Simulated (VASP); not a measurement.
# LiBe16 (a cell with a defect) in VASP: single point with PBE

Aim: the single point of LiBe16 (a cell with a defect) with PBE.

All numbers are computed with VASP 6.6.1; they aren't measurements. Logs are shortened: lines on timing, memory, paths and dates and some standing lists are left out, and cuts for length are marked.

### 1 The cell of the first run

The cell holds a defect, 17 atoms: a = 4.580 Å, b = 3.966 Å, c = 7.177 Å, α = 90.00°, β = 90.00°, γ = 90.00°.

### 2 Single point, PBE

INCAR

```
PREC = Accurate ; ENCUT = 520
EDIFF = 1E-7 ; ISMEAR = 0
SIGMA = 0.1 ; LREAL = Auto
LASPH = T ; NELM = 100
ALGO = Normal ; ISIF = 2
LWAVE = F ; LCHARG = F
GGA = PE ; NBANDS = 32
```

KPOINTS

```
regular mesh
0
Gamma
  4 4 3
```

POSCAR

```
LiBe16
1.0
   -2.2900000000     -3.9663960000      0.0000000000
    3.4350000000     -1.9831980000      0.0000000000
    0.0000000000      0.0000000000      7.1768600000
Be Li
16 1
Direct
    0.7622827724      0.4957259239      0.0214893421
    0.5033729480      0.3510433918      0.2580857088
    0.7572157748      0.4942070231      0.4983629331
    0.5611858305      0.2814473222      0.7289777145
    0.5492416211      0.0476126091     -0.0070936315
    0.2574168587      0.8648616030      0.2115363822
    0.5027471841     -0.0160349195      0.4763974774
    0.2194072079      0.9890359552      0.7012584891
    0.2108752908      0.3473864384      0.0416279543
    0.0036194909      0.3735137217      0.2774473795
    0.2557119600      0.4733905061      0.5271798530
   -0.0052288326      0.4048323066      0.7774777549
    0.0002909636     -0.0799149035     -0.0384859117
    0.7573916007      0.8495626683      0.2348833612
    0.0012324624     -0.0268523031      0.4636012128
    0.7641995587      0.8332879154      0.7169140822
    0.3907430898      0.6516546363      0.8645928721
```

Potentials or basis: VASP PAW PBE potentials, release 64 (Be, Li_sv).

Run with:

```sh
> cat potpaw_PBE.64/Be/POTCAR potpaw_PBE.64/Li_sv/POTCAR > POTCAR
> mpirun -np 1 vasp_std > vasp.out
```

OUTCAR:

```text
PREC = Accurate
   ENCUT = 520
   EDIFF = 1E-7
   ISMEAR = 0
   LREAL = Auto
   LASPH = T
   NELM = 100
   ISIF = 2
   GGA = PE

 ion  position               nearest neighbor table
   1  0.762  0.496  0.021-   5 2.04  13 2.05  14 2.08  12 2.08  17 2.13   9 2.14   2 2.15  10 2.20

   2  0.503  0.351  0.258-   9 2.05   7 2.14   1 2.15   3 2.16   6 2.26   5 2.26  11 2.29  10 2.29
                            10 2.30  14 2.30  14 2.31   6 2.35
   3  0.757  0.494  0.498-  10 2.00   4 2.06  16 2.07   2 2.16  15 2.22   7 2.27  11 2.29  12 2.31
                            11 2.31   7 2.34  14 2.36  15 2.36
   4  0.561  0.281  0.729-  17 1.93   8 1.96  16 2.01   3 2.06  12 2.07   5 2.11  11 2.15   7 2.18
                            16 2.38
   5  0.549  0.048  0.993-  17 1.96   9 1.98   1 2.04   4 2.11  14 2.13  13 2.14   6 2.18   2 2.26
                            16 2.37
   6  0.257  0.865  0.212-  13 2.16   5 2.18  15 2.20   7 2.26   2 2.26   9 2.28  14 2.30  14 2.30
                            10 2.32   2 2.35  10 2.38
   7  0.503  0.984  0.476-   8 2.07   2 2.14  14 2.16   4 2.18  16 2.18   6 2.26   3 2.27  11 2.28
                            15 2.29  15 2.30   3 2.34  11 2.35
   8  0.219  0.989  0.701-  17 1.94   4 1.96  15 1.98  12 2.02   7 2.07  13 2.14  16 2.18  11 2.30
[... 4 lines left out ...]
                             6 2.32   6 2.38  14 2.38
  11  0.256  0.473  0.527-   4 2.15  10 2.17  12 2.17   7 2.28   2 2.29   3 2.29   8 2.30   3 2.31
                            15 2.34  15 2.35   7 2.35
  12  0.995  0.405  0.777-   8 2.02  16 2.05   4 2.07   1 2.08   9 2.15  17 2.15  11 2.17   3 2.31
                            13 2.33
  13  0.000  0.920  0.962-   9 2.03   1 2.05  16 2.09   8 2.14   5 2.14   6 2.16  17 2.19  14 2.27
                            12 2.33
  14  0.757  0.850  0.235-  15 2.04   1 2.08   5 2.13   7 2.16  10 2.22  13 2.27   6 2.30   6 2.30
                             2 2.30   2 2.31   3 2.36  10 2.38
  15  0.001  0.973  0.464-   8 1.98  14 2.04  10 2.08  16 2.19   6 2.20   3 2.22   7 2.29   7 2.30
                            11 2.34  11 2.35   3 2.36
  16  0.764  0.833  0.717-   4 2.01  12 2.05   3 2.07  13 2.09  17 2.14   8 2.18   7 2.18  15 2.19
                             5 2.37   4 2.38
  17  0.391  0.652  0.865-   4 1.93   9 1.94   8 1.94   5 1.96   1 2.13  16 2.14  12 2.15  13 2.19

  LATTYP: Found a simple orthorhombic cell.
 ALAT       =     3.9663962620
 B/A-ratio  =     1.1547004875
 C/A-ratio  =     1.8094157835

  Lattice vectors:

 A1 = (  -3.4350000000,   1.9831980000,   0.0000000000)
 A2 = (  -2.2900000000,  -3.9663960000,   0.0000000000)
 A3 = (   0.0000000000,   0.0000000000,   7.1768600000)

Analysis of symmetry for initial positions (statically):
=====================================================================
 Subroutine PRICEL returns:
 Original cell was already a primitive cell.

 Routine SETGRP: Setting up the symmetry group for a
 simple orthorhombic supercell.

 Subroutine GETGRP returns: Found  1 space group operations
 (whereof  1 operations were pure point group operations)
 out of a pool of  8 trial point group operations.

The static configuration has the point symmetry C_1 .

Analysis of symmetry for dynamics (positions and initial velocities):
=====================================================================
 Subroutine PRICEL returns:
 Original cell was already a primitive cell.

 Routine SETGRP: Setting up the symmetry group for a
 simple orthorhombic supercell.

 Subroutine GETGRP returns: Found  1 space group operations
 (whereof  1 operations were pure point group operations)
 out of a pool of  8 trial point group operations.

The dynamic configuration has the point symmetry C_1 .

 Subroutine INISYM returns: Found  1 space group operations
 (whereof  1 operations are pure point group operations),
 and found     1 'primitive' translations

----------------------------------------------------------------------------------------

                                     Primitive cell

  volume of cell :     130.3755

  direct lattice vectors                    reciprocal lattice vectors
    -2.290000000 -3.966396000  0.000000000    -0.109170306 -0.189088533  0.000000000
     3.435000000 -1.983198000  0.000000000     0.218340611 -0.126059022  0.000000000
     0.000000000  0.000000000  7.176860000     0.000000000  0.000000000  0.139336702

  length of vectors
     4.579999697  3.966396262  7.176860000     0.218340626  0.252118027  0.139336702

  position of ions in fractional coordinates (direct lattice)
     0.762282772  0.495725924  0.021489342
[... 47 lines left out ...]
  Cartesian coordinates                     Fractional coordinates (reciprocal lattice)
    -0.027292576 -0.047272133  0.000000000     0.250000000  0.000000000  0.000000000
     0.054585153 -0.031514755  0.000000000     0.000000000  0.250000000  0.000000000
     0.000000000  0.000000000  0.046445567     0.000000000  0.000000000  0.333333333

  Length of vectors
     0.054585156  0.063029507  0.046445567

  Shift w.r.t. Gamma in fractional coordinates (k-lattice)
     0.000000000  0.000000000  0.000000000

 Subroutine IBZKPT returns following result:
 ===========================================

 Found     26 irreducible k-points:

 Following reciprocal coordinates:
            Coordinates               Weight
  0.000000  0.000000  0.000000      1.000000
  0.250000  0.000000  0.000000      2.000000
  0.500000  0.000000  0.000000      1.000000
  0.000000  0.250000  0.000000      2.000000
  0.250000  0.250000  0.000000      2.000000
 -0.250000  0.250000  0.000000      2.000000
[... 16 lines left out ...]
  0.000000  0.500000  0.333333      2.000000
  0.250000  0.500000  0.333333      2.000000
 [... further k-points ...]
   k-points           NKPTS =     26   k-points in BZ     NKDIM =     26   number of bands    NBANDS=     32
   number of dos      NEDOS =    301   number of ions     NIONS =     17
   total plane-waves  NPLWV =  58320
   dimension x,y,z NGX =    36 NGY =   30 NGZ =   54
   dimension x,y,z NGXF=    72 NGYF=   60 NGZF=  108
   ions per type =              16   1
   NGX,Y,Z   is equivalent  to a cutoff of  13.07, 12.57, 12.51 a.u.
   NGXF,Y,Z  is equivalent  to a cutoff of  26.13, 25.15, 25.02 a.u.
 SYSTEM =  unknown system
   PREC   = accura    normal or accurate (medium, high low for compatibility)
   ISTART =      0    job   : 0-new  1-cont  2-samecut
   ICHARG =      2    charge: 1-file 2-atom 10-const
   ISPIN  =      1    spin polarized calculation?
   LNONCOLLINEAR =      F non collinear calculations
   LSORBIT =      F    spin-orbit coupling
   LASPH  =      T    aspherical Exc in radial PAW
   ENCUT  =  520.0 eV  38.22 Ry    6.18 a.u.   8.52  7.37 13.34*2*pi/ulx,y,z
   NELM   =    100;   NELMIN=  2; NELMDL= -5     # of ELM steps
   EDIFF  = 0.1E-06   stopping-criterion for ELM
   LREAL  =      T    real-space projection
   EDIFFG = 0.1E-05   stopping-criterion for IOM
   NSW    =      0    number of steps for IOM
   IBRION =     -1    ionic relax: 0-MD 1-quasi-New 2-CG
   NFREE  =      0    steps in history (QN), initial steepest desc. (CG)
   ISIF   =      2    stress and relaxation
   ISYM   =      2    0-nonsym 1-usesym 2-fastsym
   POTIM  = 0.5000    time-step for ionic-motion
   TEBEG  =    0.0;   TEEND  =   0.0 temperature during run
   PSTRESS=    0.0 pullay stress
   NELECT =      35.0000    total number of electrons
   NUPDOWN=      -1.0000    fix difference up-down
   EMIN   =  10.00;   EMAX   =-10.00  energy-range for DOS
   EFERMI =   0.00;   METHOD = LEGACY
   ISMEAR =     0;   SIGMA  =   0.10  broadening in eV -4-tet -1-fermi 0-gaus
   EFERMI_NEDOS =   21; number of points for ismear=-14 and -15
   IALGO  =     38    algorithm
   IMIX   =      4    mixing-type and parameters
     AMIX     =   0.40;   BMIX     =  1.00
     AMIX_MAG =   1.60;   BMIX_MAG =  1.00
  volume/ion in A,a.u.               =       7.67        51.75
  Fermi-wavevector in a.u.,A,eV,Ry     =   1.056085  1.995711 15.174786  1.115315
  Thomas-Fermi vector in A             =   2.191307
   LORBIT       =      0    0 simple, 1 ext, 2 COOP (PROOUT), +10 PAW based schemes
   GGA     = PE    functional components
   LHFCALC =     F    Hartree Fock is set to
   AEXX    =    0.0000 exact exchange contribution
   IVDW    =     0    specifies the selected vdW correction
   LEPSILON=     F    determine dielectric tensor
   LRPA    =     F    only Hartree local field effects (RPA)
 non-spin polarized calculation
 Gauss-broadening in eV      SIGMA  =   0.10
  energy-cutoff  :      520.00
  volume of cell :      130.38
 maximum number of plane-waves:      3529
 NGX is ok and might be reduce to    36

 number of electron      35.0000001 magnetization

 Free energy of the ion-electron system (eV)
  ---------------------------------------------------
  ext. energy  EPLUGINS =         0.00000000
  ---------------------------------------------------
  free energy    TOTEN  =       -56.90772270 eV

  energy without entropy =      -56.89292854  energy(sigma->0) =      -56.90032562

 E-fermi :   7.1640     XC(G=0): -10.6523

 val. band max:        7.1560074652   @ k =  -0.2500   0.2500   0.0000
 cond. band min:       7.1823193350   @ k =   0.2500   0.0000   0.0000
 fundamental gap:      0.0263118698
 Fermi energy:         7.1639979199

 k-point     1 :       0.0000    0.0000    0.0000
  band No.  band energies     occupation
      1     -39.1521      2.00000
      2      -4.0631      2.00000
      3      -2.1366      2.00000
      4      -1.8300      2.00000
      5       0.9358      2.00000
      6       1.1493      2.00000
[... 757 lines left out ...]
     28      13.3850      0.00000
     29      13.7388      0.00000

 [... further k-points ...]

 [bands above 29 left out]

------------------------ aborting loop because EDIFF is reached ----------------------------------------

  FORCE on cell =-STRESS in cart. coord.  units (eV):
  Direction    XX          YY          ZZ          XY          YZ          ZX
  --------------------------------------------------------------------------------------
  -------------------------------------------------------------------------------------
  Total        8.8951345      7.3489197     16.4955657     -1.4824625      0.4681674     -0.0328914
  in kB      109.3118084     90.3104614    202.7130799    -18.2178978      5.7532826     -0.4042010
  external PRESSURE =     134.1117832 kB  Pullay stress =       0.0000000 kB

 VOLUME and BASIS-vectors are now :
 -----------------------------------------------------------------------------
  energy-cutoff  :      520.00
  volume of cell :      130.38
      direct lattice vectors                 reciprocal lattice vectors
    -2.290000000 -3.966396000  0.000000000    -0.109170306 -0.189088533  0.000000000
     3.435000000 -1.983198000  0.000000000     0.218340611 -0.126059022  0.000000000
     0.000000000  0.000000000  7.176860000     0.000000000  0.000000000  0.139336702

 POSITION                                       TOTAL-FORCE (eV/Angst)
 -----------------------------------------------------------------------------------
     -0.04281     -4.00664      0.15423         0.003289     -0.010490      0.005890
      0.05311     -2.69276      1.85225         0.003436     -0.009387      0.001719
     -0.03642     -3.98353      3.57668        -0.004419     -0.003677     -0.030005
     -0.31834     -2.78405      5.23177        -0.014139     -0.022086     -0.012490
     -1.09421     -2.27294      7.12595        -0.001035     -0.016066     -0.008623
      2.38131     -2.73621      1.51817        -0.007674      0.001648      0.005835
[... 9 lines left out ...]
      1.11233     -4.68369      5.14519        -0.005184      0.002888      0.003276
      1.34363     -2.84220      6.20506        -0.009859      0.040945     -0.006704
 -----------------------------------------------------------------------------------
    total drift:                               -0.003644      0.009204     -0.011931

  FREE ENERGIE OF THE ION-ELECTRON SYSTEM (eV)
  ---------------------------------------------------
  free  energy   TOTEN  =       -56.9077227022 eV

  energy  without entropy=      -56.8929285408  energy(sigma->0) =      -56.90032562
```

It took 94 s on 1 thread of Intel Xeon 6975P-C (Granite Rapids), shared host; peak memory 0.26 GiB.

What came out:

* Free energy: -56.9077 eV
* Largest force: 0.043 eV/Å
* Band gap on the k mesh: zero (an odd number of electrons rules out a gap without spin polarisation)

Forces on the atoms (eV/Å):
```
Be   0.003 -0.010  0.006
Be   0.003 -0.009  0.002
Be  -0.004 -0.004 -0.030
Be  -0.014 -0.022 -0.012
Be  -0.001 -0.016 -0.009
Be  -0.008  0.002  0.006
Be  -0.006 -0.001 -0.001
Be   0.002 -0.013  0.009
Be   0.005  0.006 -0.002
Be  -0.006  0.021 -0.001
Be   0.009 -0.001  0.009
Be  -0.005  0.010 -0.010
Be   0.014 -0.008  0.012
Be   0.001 -0.007  0.023
Be   0.022  0.009  0.003
Be  -0.005  0.003  0.003
Li  -0.010  0.041 -0.007
```

Caveat: the k points lie up to 0.40 Å⁻¹ apart, too coarse for converged energies and pressures of a metal; the cutoff is under 1.25 times the usual one of these potentials, so pressure, stress and relaxed cells hold a basis-set (Pulay) error.

The gap in the log of VASP goes by the Fermi energy; the results here count the filled bands.